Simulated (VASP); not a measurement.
# SnGeTe2 (P4/mmm) in VASP: notebook

Aim: see how the results for SnGeTe2 move with the level of theory and the settings. Levels: PBE, r2SCAN. Tasks: single point, relaxation of cell and atoms.

Program: VASP 6.6.1. These are calculated values, not measurements. Logs are shortened: lines on timing, memory, paths and dates and some standing lists are left out, and cuts for length are marked.

### 1 The cell of the first run

Symmetry: P4/mmm, No. 123, tetragonal system. Conventional cell: a = 4.397 Å, b = 4.397 Å, c = 6.233 Å, α = 90.00°, β = 90.00°, γ = 90.00°. Within 4.1 Å of Ge (site symmetry 4/mmm) lie 6 Te at 3.11 to 3.12 Å. Within 4.1 Å of Te (site symmetry 4/mmm) lie 4 Sn at 3.11 Å and 2 Ge at 3.12 Å. Within 4.1 Å of Te (site symmetry 4/mmm) lie 4 Ge at 3.11 Å and 2 Sn at 3.12 Å. Sn (site symmetry 4/mmm) has 6 Te at 3.11 to 3.12 Å within 4.1 Å.

### 2 Single point, PBE

INCAR reads:

```
ALGO     = Normal         # electronic algorithm
EDIFF    = 1E-6           # SCF threshold, eV
ENCUT    = 520            # plane-wave cutoff, eV
GGA      = PE             # functional
ISIF     = 2              # what is computed and relaxed
ISMEAR   = -1             # smearing method
LASPH    = True           # aspherical terms in the spheres
LCHARG   = False          # write CHGCAR
LREAL    = False          # projectors in reciprocal space
LWAVE    = False          # write WAVECAR
NBANDS   = 28             # bands
NELM     = 100            # most SCF steps
PREC     = Accurate       # precision mode
SIGMA    = 0.02           # smearing width, eV
```

KPOINTS reads:

```
k-points
0
Gamma
  6 6 4
```

POSCAR reads:

```
SnGeTe2
1.0
    4.3967367179      0.0000000000      0.0000000000
    0.0000000000      4.3967367179      0.0000000000
    0.0000000000      0.0000000000      6.2330565822
Ge Te Sn
1 2 1
Direct
    0.0000000000      0.0000000000      0.0000000000
    0.0000000000      0.0000000000      0.5000000000
    0.5000000000      0.5000000000      0.0000000000
    0.5000000000      0.5000000000      0.5000000000
```

Potentials or basis: VASP PAW PBE potentials, release 64 (Ge_d, Te, Sn_d).

On the command line:

```console
$ cat potpaw_PBE.64/Ge_d/POTCAR potpaw_PBE.64/Te/POTCAR potpaw_PBE.64/Sn_d/POTCAR > POTCAR
$ mpirun -np 1 vasp_std > vasp.out
```

OUTCAR:

```text
EDIFF = 1E-6
   ENCUT = 520
   GGA = PE
   ISIF = 2
   ISMEAR = -1
   LASPH = True
   LREAL = False
   NELM = 100
   PREC = Accurate

 ion  position               nearest neighbor table
   1  0.000  0.000  0.000-   3 3.11   3 3.11   3 3.11   3 3.11   2 3.12   2 3.12
   2  0.000  0.000  0.500-   4 3.11   4 3.11   4 3.11   4 3.11   1 3.12   1 3.12
   3  0.500  0.500  0.000-   1 3.11   1 3.11   1 3.11   1 3.11   4 3.12   4 3.12
   4  0.500  0.500  0.500-   2 3.11   2 3.11   2 3.11   2 3.11   3 3.12   3 3.12

  LATTYP: Found a simple tetragonal cell.
 ALAT       =     4.3967367179
 C/A-ratio  =     1.4176551798

  Lattice vectors:

 A1 = (   4.3967367179,   0.0000000000,   0.0000000000)
 A2 = (   0.0000000000,   4.3967367179,   0.0000000000)
 A3 = (   0.0000000000,   0.0000000000,   6.2330565822)

Analysis of symmetry for initial positions (statically):
=====================================================================
 Subroutine PRICEL returns:
 Original cell was already a primitive cell.

 Routine SETGRP: Setting up the symmetry group for a
 simple tetragonal supercell.

 Subroutine GETGRP returns: Found 16 space group operations
 (whereof 16 operations were pure point group operations)
 out of a pool of 16 trial point group operations.

The static configuration has the point symmetry D_4h.

Analysis of symmetry for dynamics (positions and initial velocities):
=====================================================================
 Subroutine PRICEL returns:
 Original cell was already a primitive cell.

 Routine SETGRP: Setting up the symmetry group for a
 simple tetragonal supercell.

 Subroutine GETGRP returns: Found 16 space group operations
 (whereof 16 operations were pure point group operations)
 out of a pool of 16 trial point group operations.

The dynamic configuration has the point symmetry D_4h.

 Subroutine INISYM returns: Found 16 space group operations
 (whereof 16 operations are pure point group operations),
 and found     1 'primitive' translations

----------------------------------------------------------------------------------------

                                     Primitive cell

  volume of cell :     120.4930

  direct lattice vectors                    reciprocal lattice vectors
     4.396736718  0.000000000  0.000000000     0.227441410  0.000000000  0.000000000
     0.000000000  4.396736718  0.000000000     0.000000000  0.227441410  0.000000000
     0.000000000  0.000000000  6.233056582     0.000000000  0.000000000  0.160434931

  length of vectors
     4.396736718  4.396736718  6.233056582     0.227441410  0.227441410  0.160434931

  position of ions in fractional coordinates (direct lattice)
     0.000000000  0.000000000  0.000000000
     0.000000000  0.000000000  0.500000000
     0.500000000  0.500000000  0.000000000
     0.500000000  0.500000000  0.500000000

  ion indices of the primitive-cell ions
   primitive index   ion index
                 1           1
                 2           2
                 3           3
                 4           4

----------------------------------------------------------------------------------------

 KPOINTS: k-points

Automatic generation of k-mesh.
 Grid dimensions read from file:
 generate k-points for:    6    6    4

 Generating k-lattice:

  Cartesian coordinates                     Fractional coordinates (reciprocal lattice)
     0.037906902  0.000000000  0.000000000     0.166666667  0.000000000  0.000000000
     0.000000000  0.037906902  0.000000000     0.000000000  0.166666667  0.000000000
     0.000000000  0.000000000  0.040108733     0.000000000  0.000000000  0.250000000

  Length of vectors
     0.037906902  0.037906902  0.040108733

  Shift w.r.t. Gamma in fractional coordinates (k-lattice)
     0.000000000  0.000000000  0.000000000

 Subroutine IBZKPT returns following result:
 ===========================================

 Found     30 irreducible k-points:

 Following reciprocal coordinates:
            Coordinates               Weight
  0.000000  0.000000  0.000000      1.000000
  0.166667  0.000000  0.000000      4.000000
  0.333333  0.000000  0.000000      4.000000
  0.500000  0.000000  0.000000      2.000000
  0.166667  0.166667  0.000000      4.000000
  0.333333  0.166667  0.000000      8.000000
[... 16 lines left out ...]
  0.333333  0.000000  0.500000      4.000000
  0.500000  0.000000  0.500000      2.000000
 [... further k-points ...]
   k-points           NKPTS =     30   k-points in BZ     NKDIM =     30   number of bands    NBANDS=     28
   number of dos      NEDOS =    301   number of ions     NIONS =      4
   total plane-waves  NPLWV =  62208
   dimension x,y,z NGX =    36 NGY =   36 NGZ =   48
   dimension x,y,z NGXF=    72 NGYF=   72 NGZF=   96
   ions per type =               1   2   1
   NGX,Y,Z   is equivalent  to a cutoff of  13.61, 13.61, 12.80 a.u.
   NGXF,Y,Z  is equivalent  to a cutoff of  27.22, 27.22, 25.60 a.u.
 SYSTEM =  unknown system
   PREC   = accura    normal or accurate (medium, high low for compatibility)
   ISTART =      0    job   : 0-new  1-cont  2-samecut
   ICHARG =      2    charge: 1-file 2-atom 10-const
   ISPIN  =      1    spin polarized calculation?
   LNONCOLLINEAR =      F non collinear calculations
   LSORBIT =      F    spin-orbit coupling
   LASPH  =      T    aspherical Exc in radial PAW
   ENCUT  =  520.0 eV  38.22 Ry    6.18 a.u.   8.18  8.18 11.59*2*pi/ulx,y,z
   NELM   =    100;   NELMIN=  2; NELMDL= -5     # of ELM steps
   EDIFF  = 0.1E-05   stopping-criterion for ELM
   LREAL  =      F    real-space projection
   EDIFFG = 0.1E-04   stopping-criterion for IOM
   NSW    =      0    number of steps for IOM
   IBRION =     -1    ionic relax: 0-MD 1-quasi-New 2-CG
   NFREE  =      0    steps in history (QN), initial steepest desc. (CG)
   ISIF   =      2    stress and relaxation
   ISYM   =      2    0-nonsym 1-usesym 2-fastsym
   POTIM  = 0.5000    time-step for ionic-motion
   TEBEG  =    0.0;   TEEND  =   0.0 temperature during run
   PSTRESS=    0.0 pullay stress
   NELECT =      40.0000    total number of electrons
   NUPDOWN=      -1.0000    fix difference up-down
   EMIN   =  10.00;   EMAX   =-10.00  energy-range for DOS
   EFERMI =   0.00;   METHOD = LEGACY
   ISMEAR =    -1;   SIGMA  =   0.02  broadening in eV -4-tet -1-fermi 0-gaus
   EFERMI_NEDOS =   21; number of points for ismear=-14 and -15
   IALGO  =     38    algorithm
   IMIX   =      4    mixing-type and parameters
     AMIX     =   0.40;   BMIX     =  1.00
     AMIX_MAG =   1.60;   BMIX_MAG =  1.00
  volume/ion in A,a.u.               =      30.12       203.28
  Fermi-wavevector in a.u.,A,eV,Ry     =   1.133550  2.142100 17.482622  1.284936
  Thomas-Fermi vector in A             =   2.270253
   LORBIT       =      0    0 simple, 1 ext, 2 COOP (PROOUT), +10 PAW based schemes
   GGA     = PE    functional components
   LHFCALC =     F    Hartree Fock is set to
   AEXX    =    0.0000 exact exchange contribution
   IVDW    =     0    specifies the selected vdW correction
   LEPSILON=     F    determine dielectric tensor
   LRPA    =     F    only Hartree local field effects (RPA)
 non-spin polarized calculation
  energy-cutoff  :      520.00
  volume of cell :      120.49
 maximum number of plane-waves:      3264
 NGX is ok and might be reduce to    36
   NGX = 17   NGY = 17   NGZ = 23

 number of electron      40.0000017 magnetization

 Free energy of the ion-electron system (eV)
  ---------------------------------------------------
  ext. energy  EPLUGINS =         0.00000000
  ---------------------------------------------------
  free energy    TOTEN  =       -15.25193758 eV

  energy without entropy =      -15.25102822  energy(sigma->0) =      -15.25148290

 E-fermi :   6.2422     XC(G=0):  -9.4902

 val. band max:        6.2298693382   @ k =   0.5000   0.0000   0.5000
 cond. band min:       6.2708053700   @ k =   0.5000   0.0000   0.5000
 fundamental gap:      0.0409360318
 Fermi energy:         6.2422450947

 k-point     1 :       0.0000    0.0000    0.0000
  band No.  band energies     occupation
      1     -19.0782      2.00000
      2     -19.0770      2.00000
      3     -19.0734      2.00000
      4     -19.0711      2.00000
      5     -19.0711      2.00000
      6     -15.5867      2.00000
[... 20 lines left out ...]
     27      11.2360      0.00000
     28      11.2493      0.00000

 k-point     2 :       0.1667    0.0000    0.0000
  band No.  band energies     occupation
      1     -19.0785      2.00000
      2     -19.0768      2.00000
      3     -19.0732      2.00000
      4     -19.0712      2.00000
      5     -19.0711      2.00000
      6     -15.5855      2.00000
[... 20 lines left out ...]
     27      11.0158      0.00000
     28      11.4395      0.00000

 k-point     3 :       0.3333    0.0000    0.0000
  band No.  band energies     occupation
      1     -19.0790      2.00000
      2     -19.0763      2.00000
      3     -19.0728      2.00000
      4     -19.0714      2.00000
      5     -19.0711      2.00000
      6     -15.5835      2.00000
[... 20 lines left out ...]
     27      11.6296      0.00000
     28      11.7120      0.00000

 k-point     4 :       0.5000    0.0000    0.0000
  band No.  band energies     occupation
      1     -19.0793      2.00000
      2     -19.0761      2.00000
      3     -19.0726      2.00000
      4     -19.0715      2.00000
      5     -19.0711      2.00000
      6     -15.5827      2.00000
[... 20 lines left out ...]
     27      12.0196      0.00000
     28      12.5141      0.00000

 k-point     5 :       0.1667    0.1667    0.0000
  band No.  band energies     occupation
      1     -19.0788      2.00000
      2     -19.0765      2.00000
      3     -19.0731      2.00000
      4     -19.0712      2.00000
      5     -19.0712      2.00000
      6     -15.5841      2.00000
[... 20 lines left out ...]
     27      11.5734      0.00000
     28      11.9762      0.00000

 k-point     6 :       0.3333    0.1667    0.0000
  band No.  band energies     occupation
      1     -19.0793      2.00000
      2     -19.0760      2.00000
      3     -19.0727      2.00000
      4     -19.0714      2.00000
      5     -19.0712      2.00000
      6     -15.5820      2.00000
[... 463 lines left out ...]
      5     -19.0711      2.00000
      6     -15.5858      2.00000
[... 20 lines left out ...]
     27      10.4452      0.00000
     28      10.4452      0.00000

 k-point    22 :       0.1667    0.0000    0.5000
  band No.  band energies     occupation
      1     -19.0785      2.00000
      2     -19.0768      2.00000
      3     -19.0732      2.00000
      4     -19.0712      2.00000
      5     -19.0711      2.00000
      6     -15.5846      2.00000
[... 20 lines left out ...]
     27      10.3361      0.00000
     28      10.3420      0.00000

 k-point    23 :       0.3333    0.0000    0.5000
  band No.  band energies     occupation
      1     -19.0790      2.00000
      2     -19.0763      2.00000
      3     -19.0728      2.00000
      4     -19.0714      2.00000
      5     -19.0711      2.00000
      6     -15.5827      2.00000
[... 20 lines left out ...]
     27      12.3170      0.00000
     28      12.3357      0.00000

 k-point    24 :       0.5000    0.0000    0.5000
  band No.  band energies     occupation
      1     -19.0793      2.00000
      2     -19.0761      2.00000
      3     -19.0725      2.00000
      4     -19.0715      2.00000
      5     -19.0711      2.00000
      6     -15.5819      2.00000
[... 20 lines left out ...]
     27      14.4181      0.00000
     28      14.4667      0.00000

 [... further k-points ...]
[... 5 lines left out ...]
  --------------------------------------------------------------------------------------
  -------------------------------------------------------------------------------------
  Total       -0.0113592     -0.0113592     -0.0078707      0.0000000     -0.0000000      0.0000000
  in kB       -0.1510410     -0.1510410     -0.1046552      0.0000000     -0.0000000      0.0000000
  external PRESSURE =      -0.1355790 kB  Pullay stress =       0.0000000 kB

 VOLUME and BASIS-vectors are now :
 -----------------------------------------------------------------------------
  energy-cutoff  :      520.00
  volume of cell :      120.49
      direct lattice vectors                 reciprocal lattice vectors
     4.396736718  0.000000000  0.000000000     0.227441410  0.000000000  0.000000000
     0.000000000  4.396736718  0.000000000     0.000000000  0.227441410  0.000000000
     0.000000000  0.000000000  6.233056582     0.000000000  0.000000000  0.160434931

 POSITION                                       TOTAL-FORCE (eV/Angst)
 -----------------------------------------------------------------------------------
      0.00000      0.00000      0.00000         0.000000      0.000000      0.000000
      0.00000      0.00000      3.11653         0.000000      0.000000      0.000000
      2.19837      2.19837      0.00000         0.000000      0.000000      0.000000
      2.19837      2.19837      3.11653         0.000000      0.000000      0.000000
 -----------------------------------------------------------------------------------
    total drift:                                0.000000      0.000000      0.000000

  FREE ENERGIE OF THE ION-ELECTRON SYSTEM (eV)
  ---------------------------------------------------
  free  energy   TOTEN  =       -15.2519375830 eV

  energy  without entropy=      -15.2510282247  energy(sigma->0) =      -15.25148290
```

Wall time 84 s (1 thread of Intel Xeon Platinum 8488C (Sapphire Rapids), shared host); peak memory 0.3 GiB.

Results:

```yaml
Free_energy: -15.2519 eV
Pressure: 0.0 GPa
Band_gap_on_the_k_mesh: 0.04 eV, direct
```

Levels at points of the mesh, in eV from the valence-band top:
| k point | band 16 | band 17 | band 18 | band 19 | band 20 | band 21 | band 22 | band 23 | band 24 | band 25 |
| --- | --- | --- | --- | --- | --- | --- | --- | --- | --- | --- |
| (0.00, 0.00, 0.00) | -3.61 | -3.61 | -1.98 | -1.98 | -1.95 | 2.40 | 3.11 | 3.15 | 3.15 | 4.97 |
| (0.50, 0.00, 0.00) | -3.92 | -1.87 | -1.76 | -1.32 | -0.85 | 0.56 | 1.12 | 1.17 | 1.23 | 4.00 |
| (0.50, 0.50, 0.00) | -5.49 | -3.64 | -3.62 | -3.62 | -3.56 | 2.40 | 2.40 | 4.29 | 4.69 | 4.69 |
| (0.00, 0.00, 0.50) | -2.99 | -2.85 | -2.85 | -2.24 | -1.90 | 1.82 | 2.24 | 3.16 | 3.34 | 3.49 |
| (0.50, 0.00, 0.50) | -1.64 | -1.56 | -1.53 | -0.71 | 0.00 | 0.04 | 0.05 | 0.35 | 0.45 | 0.45 |
| (0.50, 0.50, 0.50) | -4.85 | -4.61 | -4.61 | -0.99 | -0.54 | 0.47 | 1.06 | 4.87 | 4.87 | 4.95 |

Caveat: spin-orbit coupling is left out, which moves the levels of the heavy elements. A k mesh can miss the band edges.

(Part 1 of 3 ends here.)
